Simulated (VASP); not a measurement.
# TaSiF (P-6m2) in VASP: settings compared

TaSiF is run at these levels: LDA, PBE; tasks: single point.

Program: VASP 6.6.1. These are calculated values, not measurements. Logs are shortened: lines on timing, memory, paths and dates and some standing lists are left out, and cuts for length are marked.

### Step 1. The cell of the first run

It takes space group P-6m2 (No. 187, hexagonal). The conventional cell has a = 4.301 Å, b = 4.301 Å, c = 2.644 Å, α = 90.00°, β = 90.00°, γ = 120.00°. Within 3.5 Å of Ta (site symmetry -6m2) lie 2 Ta at 2.64 Å and 6 F at 2.81 Å and 6 Si at 2.81 Å. Within 3.3 Å of Si (site symmetry -6m2) lie 3 F at 2.48 Å and 2 Si at 2.64 Å and 6 Ta at 2.81 Å. Within 3.3 Å of F (site symmetry -6m2) lie 3 Si at 2.48 Å and 2 F at 2.64 Å and 6 Ta at 2.81 Å.

### Step 2. Single point, LDA

The input, INCAR:

```
ALGO = Normal ; EDIFF = 1E-6
ENCUT = 600 ; GGA_COMPAT = False
ISIF = 2 ; ISMEAR = 0
LASPH = True ; LCHARG = True
LELF = True ; LREAL = False
LVHAR = True ; LWAVE = False
NBANDS = 18 ; NELM = 120
PREC = Accurate ; SIGMA = 0.1
```

The input, KPOINTS:

```
k-points
0
Gamma
  12 12 18
```

The input, POSCAR:

```
TaSiF
1.0
    4.3006546292      0.0000000000      0.0000000000
   -2.1503273146      3.7244761618      0.0000000000
    0.0000000000      0.0000000000      2.6442865134
Ta Si F
1 1 1
Direct
    0.6666666667      0.3333333333      0.0000000000
    0.3333333333      0.6666666667      0.5000000000
    0.0000000000      0.0000000000      0.5000000000
```

Potentials or basis: VASP PAW LDA potentials, release 64 (Ta_pv, Si, F).

Command:

```console
$ cat potpaw_LDA.64/Ta_pv/POTCAR potpaw_LDA.64/Si/POTCAR potpaw_LDA.64/F/POTCAR > POTCAR
$ mpirun -np 1 vasp_std > vasp.out
```

OUTCAR:

```text
EDIFF = 1E-6
   ENCUT = 600
   ISIF = 2
   ISMEAR = 0
   LASPH = True
   LREAL = False
   NELM = 120
   PREC = Accurate

 ion  position               nearest neighbor table
   1  0.667  0.333  0.000-   2 2.81   2 2.81   2 2.81   2 2.81   2 2.81   2 2.81
   2  0.333  0.667  0.500-   3 2.48   3 2.48   3 2.48   1 2.81   1 2.81   1 2.81   1 2.81   1 2.81
                             1 2.81
   3  0.000  0.000  0.500-   2 2.48   2 2.48   2 2.48

  LATTYP: Found a hexagonal cell.
 ALAT       =     4.3006546292
 C/A-ratio  =     0.6148567466

  Lattice vectors:

 A1 = (   4.3006546292,   0.0000000000,   0.0000000000)
 A2 = (  -2.1503273146,   3.7244761618,   0.0000000000)
 A3 = (   0.0000000000,   0.0000000000,   2.6442865134)

Analysis of symmetry for initial positions (statically):
=====================================================================
 Subroutine PRICEL returns:
 Original cell was already a primitive cell.

 Routine SETGRP: Setting up the symmetry group for a
 hexagonal supercell.

 Subroutine GETGRP returns: Found 12 space group operations
 (whereof 12 operations were pure point group operations)
 out of a pool of 24 trial point group operations.

The static configuration has the point symmetry D_3h.

Analysis of symmetry for dynamics (positions and initial velocities):
=====================================================================
 Subroutine PRICEL returns:
 Original cell was already a primitive cell.

 Routine SETGRP: Setting up the symmetry group for a
 hexagonal supercell.

 Subroutine GETGRP returns: Found 12 space group operations
 (whereof 12 operations were pure point group operations)
 out of a pool of 24 trial point group operations.

The dynamic configuration has the point symmetry D_3h.

 Subroutine INISYM returns: Found 12 space group operations
 (whereof 12 operations are pure point group operations),
 and found     1 'primitive' translations

----------------------------------------------------------------------------------------

                                     Primitive cell

  volume of cell :      42.3554

  direct lattice vectors                    reciprocal lattice vectors
     4.300654629  0.000000000  0.000000000     0.232522740  0.134247067  0.000000000
    -2.150327315  3.724476162  0.000000000     0.000000000  0.268494134  0.000000000
     0.000000000  0.000000000  2.644286513     0.000000000  0.000000000  0.378173846

  length of vectors
     4.300654629  4.300654629  2.644286513     0.268494134  0.268494134  0.378173846

  position of ions in fractional coordinates (direct lattice)
     0.666666667  0.333333333  0.000000000
     0.333333333  0.666666667  0.500000000
     0.000000000  0.000000000  0.500000000

  ion indices of the primitive-cell ions
   primitive index   ion index
                 1           1
                 2           2
                 3           3

----------------------------------------------------------------------------------------

 KPOINTS: k-points

Automatic generation of k-mesh.
 Grid dimensions read from file:
 generate k-points for:   12   12   18

 Generating k-lattice:

  Cartesian coordinates                     Fractional coordinates (reciprocal lattice)
     0.019376895  0.011187256  0.000000000     0.083333333  0.000000000  0.000000000
     0.000000000  0.022374511  0.000000000     0.000000000  0.083333333  0.000000000
     0.000000000  0.000000000  0.021009658     0.000000000  0.000000000  0.055555556

  Length of vectors
     0.022374511  0.022374511  0.021009658

  Shift w.r.t. Gamma in fractional coordinates (k-lattice)
     0.000000000  0.000000000  0.000000000

 Subroutine IBZKPT returns following result:
 ===========================================

 Found    190 irreducible k-points:

 Following reciprocal coordinates:
            Coordinates               Weight
  0.000000  0.000000  0.000000      1.000000
  0.083333  0.000000  0.000000      6.000000
  0.166667  0.000000  0.000000      6.000000
  0.250000 -0.000000  0.000000      6.000000
  0.333333  0.000000  0.000000      6.000000
  0.416667  0.000000  0.000000      6.000000
[... 16 lines left out ...]
  0.250000 -0.000000  0.055556     12.000000
  0.333333  0.000000  0.055556     12.000000
 [... further k-points ...]
   k-points           NKPTS =    190   k-points in BZ     NKDIM =    190   number of bands    NBANDS=     18
   number of dos      NEDOS =    301   number of ions     NIONS =      3
   total plane-waves  NPLWV =  31104
   dimension x,y,z NGX =    36 NGY =   36 NGZ =   24
   dimension x,y,z NGXF=    72 NGYF=   72 NGZF=   48
   ions per type =               1   1   1
   NGX,Y,Z   is equivalent  to a cutoff of  13.92, 13.92, 15.09 a.u.
   NGXF,Y,Z  is equivalent  to a cutoff of  27.83, 27.83, 30.18 a.u.
 SYSTEM =  unknown system
   PREC   = accura    normal or accurate (medium, high low for compatibility)
   ISTART =      0    job   : 0-new  1-cont  2-samecut
   ICHARG =      2    charge: 1-file 2-atom 10-const
   ISPIN  =      1    spin polarized calculation?
   LNONCOLLINEAR =      F non collinear calculations
   LSORBIT =      F    spin-orbit coupling
   LASPH  =      T    aspherical Exc in radial PAW
   ENCUT  =  600.0 eV  44.10 Ry    6.64 a.u.   8.59  8.59  5.28*2*pi/ulx,y,z
   NELM   =    120;   NELMIN=  2; NELMDL= -5     # of ELM steps
   EDIFF  = 0.1E-05   stopping-criterion for ELM
   LREAL  =      F    real-space projection
   EDIFFG = 0.1E-04   stopping-criterion for IOM
   NSW    =      0    number of steps for IOM
   IBRION =     -1    ionic relax: 0-MD 1-quasi-New 2-CG
   NFREE  =      0    steps in history (QN), initial steepest desc. (CG)
   ISIF   =      2    stress and relaxation
   ISYM   =      2    0-nonsym 1-usesym 2-fastsym
   POTIM  = 0.5000    time-step for ionic-motion
   TEBEG  =    0.0;   TEEND  =   0.0 temperature during run
   PSTRESS=    0.0 pullay stress
   NELECT =      22.0000    total number of electrons
   NUPDOWN=      -1.0000    fix difference up-down
   EMIN   =  10.00;   EMAX   =-10.00  energy-range for DOS
   EFERMI =   0.00;   METHOD = LEGACY
   ISMEAR =     0;   SIGMA  =   0.10  broadening in eV -4-tet -1-fermi 0-gaus
   EFERMI_NEDOS =   21; number of points for ismear=-14 and -15
   IALGO  =     38    algorithm
   IMIX   =      4    mixing-type and parameters
     AMIX     =   0.40;   BMIX     =  1.00
     AMIX_MAG =   1.60;   BMIX_MAG =  1.00
  volume/ion in A,a.u.               =      14.12        95.28
  Fermi-wavevector in a.u.,A,eV,Ry     =   1.315971  2.486824 23.562291  1.731780
  Thomas-Fermi vector in A             =   2.446116
   LORBIT       =      0    0 simple, 1 ext, 2 COOP (PROOUT), +10 PAW based schemes
   GGA     = CA    functional components
   LHFCALC =     F    Hartree Fock is set to
   AEXX    =    0.0000 exact exchange contribution
   IVDW    =     0    specifies the selected vdW correction
   LEPSILON=     F    determine dielectric tensor
   LRPA    =     F    only Hartree local field effects (RPA)
 non-spin polarized calculation
 Gauss-broadening in eV      SIGMA  =   0.10
  energy-cutoff  :      600.00
  volume of cell :       42.36
 maximum number of plane-waves:      1434
 NGX is ok and might be reduce to    36
   NGX = 17   NGY = 17   NGZ = 11

 number of electron      21.9999995 magnetization

 Free energy of the ion-electron system (eV)
  ---------------------------------------------------
  ext. energy  EPLUGINS =         0.00000000
  ---------------------------------------------------
  free energy    TOTEN  =       -22.54549277 eV

  energy without entropy =      -22.53844658  energy(sigma->0) =      -22.54196967

 E-fermi :   6.5088     XC(G=0): -11.8342

 val. band max:        6.5001407914   @ k =   0.3333   0.3333   0.1111
 cond. band min:       6.5232995031   @ k =   0.2500   0.1667   0.4444
 fundamental gap:      0.0231587117
 Fermi energy:         6.5087954341

 k-point     1 :       0.0000    0.0000    0.0000
  band No.  band energies     occupation
      1     -28.5957      2.00000
      2     -28.5957      2.00000
      3     -27.4639      2.00000
      4     -17.2213      2.00000
      5      -3.4702      2.00000
      6      -0.4320      2.00000
[... 10 lines left out ...]
     17      14.9400      0.00000
     18      15.3669      0.00000

 k-point     2 :       0.0833    0.0000    0.0000
  band No.  band energies     occupation
      1     -28.5973      2.00000
      2     -28.5961      2.00000
      3     -27.4639      2.00000
      4     -17.2165      2.00000
      5      -3.5148      2.00000
      6      -0.4189      2.00000
[... 10 lines left out ...]
     17      15.0076      0.00000
     18      15.3259      0.00000

 k-point     3 :       0.1667    0.0000    0.0000
  band No.  band energies     occupation
      1     -28.6017      2.00000
      2     -28.5970      2.00000
      3     -27.4637      2.00000
      4     -17.2032      2.00000
      5      -3.6094      2.00000
      6      -0.3833      2.00000
[... 10 lines left out ...]
     17      15.1986      0.00000
     18      15.2874      0.00000

 k-point     4 :       0.2500   -0.0000    0.0000
  band No.  band energies     occupation
      1     -28.6076      2.00000
      2     -28.5982      2.00000
      3     -27.4635      2.00000
      4     -17.1854      2.00000
      5      -3.6890      2.00000
      6      -0.3347      2.00000
[... 375 lines left out ...]
      4     -17.1905      2.00000
      5      -3.5457      2.00000
      6      -0.3585      2.00000
[... 10 lines left out ...]
     17      14.3331      0.00000
     18      15.4039      0.00000

 k-point    23 :       0.2500   -0.0000    0.0556
  band No.  band energies     occupation
      1     -28.6019      2.00000
      2     -28.5926      2.00000
      3     -27.5148      2.00000
      4     -17.1732      2.00000
      5      -3.6267      2.00000
      6      -0.3146      2.00000
[... 10 lines left out ...]
     17      14.5582      0.00000
     18      15.4873      0.00000

 k-point    24 :       0.3333    0.0000    0.0556
  band No.  band energies     occupation
      1     -28.6078      2.00000
      2     -28.5939      2.00000
      3     -27.5145      2.00000
      4     -17.1561      2.00000
      5      -3.6632      2.00000
      6      -0.2708      2.00000
[... 10 lines left out ...]
     17      14.7843      0.00000
     18      15.4971      0.00000

 [... further k-points ...]

------------------------ aborting loop because EDIFF is reached ----------------------------------------

  FORCE on cell =-STRESS in cart. coord.  units (eV):
  Direction    XX          YY          ZZ          XY          YZ          ZX
  --------------------------------------------------------------------------------------
  -------------------------------------------------------------------------------------
  Total       -2.3000115     -2.3000115     -2.3961096      0.0000000      0.0000000      0.0000000
  in kB      -87.0026155    -87.0026155    -90.6377225      0.0000000      0.0000000      0.0000000
  external PRESSURE =     -88.2143178 kB  Pullay stress =       0.0000000 kB

 VOLUME and BASIS-vectors are now :
 -----------------------------------------------------------------------------
  energy-cutoff  :      600.00
  volume of cell :       42.36
      direct lattice vectors                 reciprocal lattice vectors
     4.300654629  0.000000000  0.000000000     0.232522740  0.134247067  0.000000000
    -2.150327315  3.724476162  0.000000000     0.000000000  0.268494134  0.000000000
     0.000000000  0.000000000  2.644286513     0.000000000  0.000000000  0.378173846

 POSITION                                       TOTAL-FORCE (eV/Angst)
 -----------------------------------------------------------------------------------
      2.15033      1.24149      0.00000        -0.000000      0.000000      0.000000
     -0.00000      2.48298      1.32214         0.000000     -0.000000      0.000000
      0.00000      0.00000      1.32214        -0.000000     -0.000000      0.000000
 -----------------------------------------------------------------------------------
    total drift:                               -0.000000      0.000000      0.000000

  FREE ENERGIE OF THE ION-ELECTRON SYSTEM (eV)
  ---------------------------------------------------
  free  energy   TOTEN  =       -22.5454927710 eV

  energy  without entropy=      -22.5384465775  energy(sigma->0) =      -22.54196967
```

It took 3 min on 1 thread of Intel Xeon (Emerald Rapids), shared host; peak memory 0.31 GiB.

Results:

```
Free energy            : -22.5455 eV
Pressure               : -8.8 GPa
Band gap on the k mesh : zero (bands 11 and 12 overlap by 0.73 eV)
```

Stress tensor (GPa, compression positive):
```
-8.70  0.00  0.00
 0.00 -8.70  0.00
 0.00  0.00 -9.06
```

Caveat: the cell stands under tension; spin-orbit coupling is left out, which moves the levels of the heavy elements.

(Continued in part 2 of 2.)

The gap in the log of VASP goes by the Fermi energy; the results here count the filled bands.